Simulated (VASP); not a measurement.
# B17N18 (a cell with a defect) in VASP: single point with PBE

Aim: the single point of B17N18 (a cell with a defect) with PBE.

Program: VASP 6.6.1. These are calculated values, not measurements. Logs are shortened: lines on timing, memory, paths and dates and some standing lists are left out, and cuts for length are marked.

## 1. The cell of the first run

The cell holds a defect, 35 atoms: a = 7.465 Å, b = 7.465 Å, c = 6.495 Å, α = 90.00°, β = 90.00°, γ = 120.00°.

## 2. Single point, PBE, collinear spin

Contents of INCAR:

```
  ALGO = Normal
  EDIFF = 1E-6
  ENCUT = 520
  GGA = PE
  GGA_COMPAT = F
  ISIF = 2
  ISMEAR = -1
  ISPIN = 2
  LASPH = T
  LCHARG = F
  LORBIT = 11
  LREAL = Auto
  LWAVE = F
  MAGMOM = 0 0 0 0 0 0 0 0 0 0 0 0 0 0 0 0 0 0.01 0.1 0.05 0 0.01 0 0.01 0.01 0.27 0.01 0.02 0 0 0.01 0.1 0 0.01 0.01
  NBANDS = 98
  NELECT = 143.0
  NELM = 200
  NUPDOWN = 1.0
  PREC = Accurate
  SIGMA = 0.01
```

Contents of KPOINTS:

```
k-points
0
Gamma
  1 1 1
```

Contents of POSCAR:

```
B17N18
1.0
    7.4650312800      0.0000000000      0.0000000000
   -3.7325156400      6.4649067300      0.0000000000
    0.0000000000      0.0000000000      6.4954828800
B N
17 18
Direct
    0.1408021711      0.2699216049      0.2598926102
    0.2014198562      0.0632081818      0.7885675468
    0.1337982912      0.6021548589      0.2336854747
    0.1992177283      0.3944660158      0.7570553400
    0.1339828884      0.9365242613      0.2702153223
    0.1965205211      0.7274460710      0.7374500231
    0.5379362549      0.4061823487     -0.1136024855
    0.5268523651      0.0629619292      0.7843892585
    0.4724724784      0.6031915328      0.1966341877
    0.4677153133      0.9370501777      0.2480294429
    0.5279084599      0.7247380659      0.7524589150
    0.7970542898      0.2704707234      0.2426724893
    0.8627010016      0.0597864774      0.7623043724
    0.7954302771      0.6035926214      0.1990594116
    0.8629744068      0.3944457525      0.7611354061
    0.8004609834      0.9363779329      0.2625552298
    0.8634686446      0.7248795993      0.7639978569
    0.0853005957      0.1718108314      0.7758647191
    0.2346772087      0.1502706908      0.2906350513
    0.0854298651      0.5042914208      0.7258595068
    0.2475981240      0.4905773791      0.2230720990
    0.0878530693      0.8406531180      0.7494977802
    0.2436302629      0.8226906005      0.2452976983
    0.4177094723      0.1695854319      0.8382135864
    0.5825290941      0.1501641154      0.2392765909
    0.4183434125      0.5052963850      0.7748236879
    0.5887064339      0.5130169914      0.1137060960
    0.4186166535      0.8410020789      0.7415069963
    0.5789693559      0.8208424687      0.2515026258
    0.7512891938      0.1713183262      0.7675843493
    0.9124488728      0.1591209344      0.2686272957
    0.7574358243      0.5060622120      0.7913871986
    0.9098243133      0.4925085748      0.2246647442
    0.7517411633      0.8372563172      0.7591763524
    0.9059015868      0.8197502642      0.2609616608
```

Potentials or basis: VASP PAW PBE potentials, release 64 (B, N).

Command:

```bash
$ cat potpaw_PBE.64/B/POTCAR potpaw_PBE.64/N/POTCAR > POTCAR
$ mpirun -np 1 vasp_gam > vasp.out
```

OUTCAR:

```text
EDIFF = 1E-6
   ENCUT = 520
   GGA = PE
   ISIF = 2
   ISMEAR = -1
   ISPIN = 2
   LASPH = T
   LORBIT = 11
   LREAL = Auto
   NELECT = 143.0
   NELM = 200
   NUPDOWN = 1.0
   PREC = Accurate

 ion  position               nearest neighbor table
   1  0.141  0.270  0.260-  19 1.40  21 1.45  31 1.48
   2  0.201  0.063  0.789-  24 1.44  18 1.46  22 1.46
   3  0.134  0.602  0.234-  23 1.43  33 1.45  21 1.46
   4  0.199  0.394  0.757-  26 1.42  18 1.44  20 1.46
   5  0.134  0.937  0.270-  19 1.39  23 1.45  35 1.48
   6  0.197  0.727  0.737-  28 1.44  22 1.44  20 1.44
   7  0.538  0.406  0.886-  32 1.55  24 1.56  26 1.59  27 1.63
   8  0.527  0.063  0.784-  24 1.44  30 1.46  28 1.46
   9  0.472  0.603  0.197-  27 1.44  29 1.45  21 1.46
  10  0.468  0.937  0.248-  25 1.38  23 1.45  29 1.47
  11  0.528  0.725  0.752-  26 1.43  34 1.45  28 1.46
  12  0.797  0.270  0.243-  25 1.39  33 1.44  31 1.48
  13  0.863  0.060  0.762-  34 1.44  30 1.44  18 1.44
  14  0.795  0.604  0.199-  27 1.45  35 1.45  33 1.47
  15  0.863  0.394  0.761-  32 1.42  30 1.44  20 1.46
  16  0.800  0.936  0.263-  29 1.43  35 1.44  31 1.44
  17  0.863  0.725  0.764-  32 1.43  34 1.45  22 1.45
  18  0.085  0.172  0.776-  13 1.44   4 1.44   2 1.46
  19  0.235  0.150  0.291-   5 1.39   1 1.40
  20  0.085  0.504  0.726-   6 1.44  15 1.46   4 1.46
  21  0.248  0.491  0.223-   1 1.45   3 1.46   9 1.46
  22  0.088  0.841  0.749-   6 1.44  17 1.45   2 1.46
  23  0.244  0.823  0.245-   3 1.43  10 1.45   5 1.45
  24  0.418  0.170  0.838-   2 1.44   8 1.44   7 1.56
  25  0.583  0.150  0.239-  10 1.38  12 1.39
  26  0.418  0.505  0.775-   4 1.42  11 1.43   7 1.59
  27  0.589  0.513  0.114-   9 1.44  14 1.45   7 1.63
  28  0.419  0.841  0.742-   6 1.44  11 1.46   8 1.46
  29  0.579  0.821  0.252-  16 1.43   9 1.45  10 1.47
  30  0.751  0.171  0.768-  13 1.44  15 1.44   8 1.46
  31  0.912  0.159  0.269-  16 1.44  12 1.48   1 1.48
  32  0.757  0.506  0.791-  15 1.42  17 1.43   7 1.55
  33  0.910  0.493  0.225-  12 1.44   3 1.45  14 1.47
  34  0.752  0.837  0.759-  13 1.44  11 1.45  17 1.45
  35  0.906  0.820  0.261-  16 1.44  14 1.45   5 1.48

  LATTYP: Found a hexagonal cell.
 ALAT       =     7.4650312800
 C/A-ratio  =     0.8701213212

  Lattice vectors:

 A1 = (   7.4650312800,   0.0000000000,   0.0000000000)
 A2 = (  -3.7325156400,   6.4649067300,   0.0000000000)
 A3 = (   0.0000000000,   0.0000000000,   6.4954828800)

Analysis of symmetry for initial positions (statically):
=====================================================================
 Subroutine PRICEL returns:
 Original cell was already a primitive cell.

 Routine SETGRP: Setting up the symmetry group for a
 hexagonal supercell.

 Subroutine GETGRP returns: Found  1 space group operations
 (whereof  1 operations were pure point group operations)
 out of a pool of 24 trial point group operations.

The static configuration has the point symmetry C_1 .

Analysis of symmetry for dynamics (positions and initial velocities):
=====================================================================
 Subroutine PRICEL returns:
 Original cell was already a primitive cell.

 Routine SETGRP: Setting up the symmetry group for a
 hexagonal supercell.

 Subroutine GETGRP returns: Found  1 space group operations
 (whereof  1 operations were pure point group operations)
 out of a pool of 24 trial point group operations.

The dynamic configuration has the point symmetry C_1 .

Analysis of structural, dynamic, and magnetic symmetry:
=====================================================================
 Subroutine PRICEL returns:
 Original cell was already a primitive cell.

 Routine SETGRP: Setting up the symmetry group for a
 hexagonal supercell.

 Subroutine GETGRP returns: Found  1 space group operations
 (whereof  1 operations were pure point group operations)
 out of a pool of 24 trial point group operations.

The overall configuration has the point symmetry C_1 .

[... 118 lines left out ...]

 Following reciprocal coordinates:
            Coordinates               Weight
  0.000000  0.000000  0.000000      1.000000
   k-points           NKPTS =      1   k-points in BZ     NKDIM =      1   number of bands    NBANDS=     98
   number of dos      NEDOS =    301   number of ions     NIONS =     35
   total plane-waves  NPLWV = 150528
   dimension x,y,z NGX =    56 NGY =   56 NGZ =   48
   dimension x,y,z NGXF=   112 NGYF=  112 NGZF=   96
   ions per type =              17  18
   NGX,Y,Z   is equivalent  to a cutoff of  12.47, 12.47, 12.29 a.u.
   NGXF,Y,Z  is equivalent  to a cutoff of  24.94, 24.94, 24.57 a.u.
 SYSTEM =  unknown system
   PREC   = accura    normal or accurate (medium, high low for compatibility)
   ISTART =      0    job   : 0-new  1-cont  2-samecut
   ICHARG =      2    charge: 1-file 2-atom 10-const
   ISPIN  =      2    spin polarized calculation?
   LNONCOLLINEAR =      F non collinear calculations
   LSORBIT =      F    spin-orbit coupling
   LASPH  =      T    aspherical Exc in radial PAW
   ENCUT  =  520.0 eV  38.22 Ry    6.18 a.u.  13.88 13.88 12.08*2*pi/ulx,y,z
   NELM   =    200;   NELMIN=  2; NELMDL= -5     # of ELM steps
   EDIFF  = 0.1E-05   stopping-criterion for ELM
   LREAL  =      T    real-space projection
   EDIFFG = 0.1E-04   stopping-criterion for IOM
   NSW    =      0    number of steps for IOM
   IBRION =     -1    ionic relax: 0-MD 1-quasi-New 2-CG
   NFREE  =      0    steps in history (QN), initial steepest desc. (CG)
   ISIF   =      2    stress and relaxation
   ISYM   =      2    0-nonsym 1-usesym 2-fastsym
   POTIM  = 0.5000    time-step for ionic-motion
   TEBEG  =    0.0;   TEEND  =   0.0 temperature during run
   PSTRESS=    0.0 pullay stress
   NELECT =     143.0000    total number of electrons
   NUPDOWN=       1.0000    fix difference up-down
   EMIN   =  10.00;   EMAX   =-10.00  energy-range for DOS
   EFERMI =   0.00;   METHOD = LEGACY
   ISMEAR =    -1;   SIGMA  =   0.01  broadening in eV -4-tet -1-fermi 0-gaus
   EFERMI_NEDOS =   21; number of points for ismear=-14 and -15
   IALGO  =     38    algorithm
   IMIX   =      4    mixing-type and parameters
     AMIX     =   0.40;   BMIX     =  1.00
     AMIX_MAG =   1.60;   BMIX_MAG =  1.00
  volume/ion in A,a.u.               =       8.96        60.44
  Fermi-wavevector in a.u.,A,eV,Ry     =   1.260236  2.381500 21.608687  1.588194
  Thomas-Fermi vector in A             =   2.393755
   LORBIT       =     11    0 simple, 1 ext, 2 COOP (PROOUT), +10 PAW based schemes
   GGA     = PE    functional components
   LHFCALC =     F    Hartree Fock is set to
   AEXX    =    0.0000 exact exchange contribution
   IVDW    =     0    specifies the selected vdW correction
   LEPSILON=     F    determine dielectric tensor
   LRPA    =     F    only Hartree local field effects (RPA)
 spin polarized calculation
  energy-cutoff  :      520.00
  volume of cell :      313.48
 maximum number of plane-waves:      4207
 NGX is ok and might be reduce to    54
   NGX = 27   NGY = 27   NGZ = 25

 number of electron     143.0000003 magnetization       0.9999944

 Free energy of the ion-electron system (eV)
  ---------------------------------------------------
  ext. energy  EPLUGINS =         0.00000000
  ---------------------------------------------------
  free energy    TOTEN  =      -290.40904535 eV

  energy without entropy =     -290.40904535  energy(sigma->0) =     -290.40904535

 E-fermi :   3.5338     XC(G=0): -10.2204

 val. band max:        3.4484094385   @ k =   0.0000   0.0000   0.0000
 cond. band min:       4.6156558685   @ k =   0.0000   0.0000   0.0000
 fundamental gap:      1.1672464301
 Fermi energy:         3.7355554819

 spin component 1

 k-point     1 :       0.0000    0.0000    0.0000
  band No.  band energies     occupation
      1     -15.5758      1.00000
      2     -14.9555      1.00000
      3     -13.7185      1.00000
      4     -13.6834      1.00000
      5     -13.6414      1.00000
      6     -13.5450      1.00000
[... 75 lines left out ...]
     82       9.1040      0.00000
     83       9.3487      0.00000
 Fermi energy:         3.5337730607

 spin component 2

 k-point     1 :       0.0000    0.0000    0.0000
  band No.  band energies     occupation
      1     -15.5684      1.00000
      2     -14.9078      1.00000
      3     -13.7156      1.00000
      4     -13.6756      1.00000
      5     -13.6358      1.00000
      6     -13.5342      1.00000
[... 75 lines left out ...]
     82       9.1028      0.00000
     83       9.3613      0.00000
 [bands above 83 left out]

------------------------ aborting loop because EDIFF is reached ----------------------------------------

  FORCE on cell =-STRESS in cart. coord.  units (eV):
  Direction    XX          YY          ZZ          XY          YZ          ZX
  --------------------------------------------------------------------------------------
  -------------------------------------------------------------------------------------
  Total       22.5705409     22.4003235     28.2377297      0.7722846     -2.9298645     -0.5355807
  in kB      115.3578655    114.4878856    144.3228251      3.9471407    -14.9745156     -2.7373490
  external PRESSURE =     124.7228587 kB  Pullay stress =       0.0000000 kB

 VOLUME and BASIS-vectors are now :
 -----------------------------------------------------------------------------
  energy-cutoff  :      520.00
  volume of cell :      313.48
      direct lattice vectors                 reciprocal lattice vectors
     7.465031280  0.000000000  0.000000000     0.133957912  0.077340636  0.000000000
    -3.732515640  6.464906730  0.000000000     0.000000000  0.154681273  0.000000000
     0.000000000  0.000000000  6.495482880     0.000000000  0.000000000  0.153953142

 POSITION                                       TOTAL-FORCE (eV/Angst)
 -----------------------------------------------------------------------------------
      0.04361      1.74502      1.68813         0.027243     -0.056715     -0.060566
      1.26768      0.40863      5.12213         0.027612      0.064303     -0.041720
     -1.24874      3.89287      1.51790        -0.013784     -0.103542     -0.018679
      0.01482      2.55019      4.91744         0.009252      0.056279      0.122054
     -2.49540      6.05454      1.75518         0.020332     -0.107427      0.028583
     -1.24817      4.70287      4.79009         0.026775      0.054018     -0.013347
[... 27 lines left out ...]
      2.48670      5.41278      4.93122         0.012677      0.068241      0.006029
      3.70285      5.29961      1.69507         0.002600     -0.082835      0.016763
 -----------------------------------------------------------------------------------
    total drift:                                0.005448      0.001587      0.002683

  FREE ENERGIE OF THE ION-ELECTRON SYSTEM (eV)
  ---------------------------------------------------
  free  energy   TOTEN  =      -290.4090453535 eV

  energy  without entropy=     -290.4090453535  energy(sigma->0) =     -290.40904535

 total charge

# of ion       s       p       d       tot
------------------------------------------
    1        0.746   1.464   0.000   2.210
    2        0.733   1.437   0.000   2.170
    3        0.743   1.461   0.000   2.204
    4        0.741   1.467   0.000   2.208
    5        0.746   1.476   0.000   2.222
    6        0.743   1.480   0.000   2.223
[... 27 lines left out ...]
   34        1.219   2.831   0.000   4.051
   35        1.223   2.808   0.000   4.031
--------------------------------------------------
tot         34.520  74.973   0.000 109.493

 magnetization (x)

# of ion       s       p       d       tot
------------------------------------------
    1       -0.002   0.011   0.000   0.009
    2        0.000   0.000   0.000   0.000
    3       -0.001  -0.002   0.000  -0.003
    4       -0.000  -0.000   0.000  -0.000
    5       -0.002  -0.005   0.000  -0.006
    6       -0.000   0.000   0.000   0.000
[... 27 lines left out ...]
   34       -0.000  -0.000   0.000  -0.000
   35        0.002   0.019   0.000   0.021
--------------------------------------------------
tot          0.048   0.755   0.000   0.803
```

It took 1.8 min on 1 thread of Intel Xeon 8481C, shared host; peak memory 0.47 GiB.

What came out:

- Free energy: -290.4090 eV
- Largest force: 0.974 eV/Å
- Net moment: 1.00 μB per cell
- Site moments: B +0.01, +0.00, -0.00, -0.01 (each value once); N +0.00, +0.33, -0.00, +0.01, +0.34, +0.02, +0.07 (each value once) μB
- Valence electrons inside the program's atomic spheres: B 2.21, 2.17, 2.20, 2.22, 1.93, 2.16, 2.25, 2.23, 2.15, 2.24 (each value once); N 4.05, 3.91, 4.04, 4.03, 4.00, 3.92, 4.01, 3.96 (each value once)

Forces in eV/Å, atoms in the order of the input:
```
B    0.027 -0.057 -0.061
B    0.028  0.064 -0.042
B   -0.014 -0.104 -0.019
B    0.009  0.056  0.122
B    0.020 -0.107  0.029
B    0.027  0.054 -0.013
B   -0.344  0.517 -0.751
B    0.025  0.062  0.000
B    0.012 -0.072 -0.043
B   -0.021 -0.126  0.228
B    0.023  0.043  0.140
B   -0.053 -0.073  0.081
B    0.021  0.054  0.033
B    0.002 -0.078 -0.075
B    0.012  0.061 -0.020
B    0.007 -0.074  0.020
B    0.022  0.086 -0.082
N    0.016  0.047  0.004
N    0.004 -0.091  0.013
N    0.022  0.043 -0.023
N    0.025 -0.081 -0.014
N    0.031  0.057 -0.011
N   -0.007 -0.122  0.070
N    0.031  0.122 -0.129
N   -0.062 -0.161  0.452
N    0.086  0.001  0.425
N   -0.008 -0.012 -0.223
N    0.031  0.041  0.036
N    0.022 -0.100  0.060
N    0.023  0.062  0.086
N    0.016 -0.073 -0.049
N   -0.031  0.072 -0.178
N   -0.017 -0.099 -0.089
N    0.013  0.068  0.006
N    0.003 -0.083  0.017
```

Caveat: the k points lie up to 0.97 Å⁻¹ apart, too coarse for converged energies, forces and pressures; the cell carries a net charge on a neutralising background, which shifts energy and pressure; the cell is charged against a uniform background, so pressure and absolute levels hang on convention; the total moment is fixed, so each spin has its own Fermi level and the state may be an excited one.
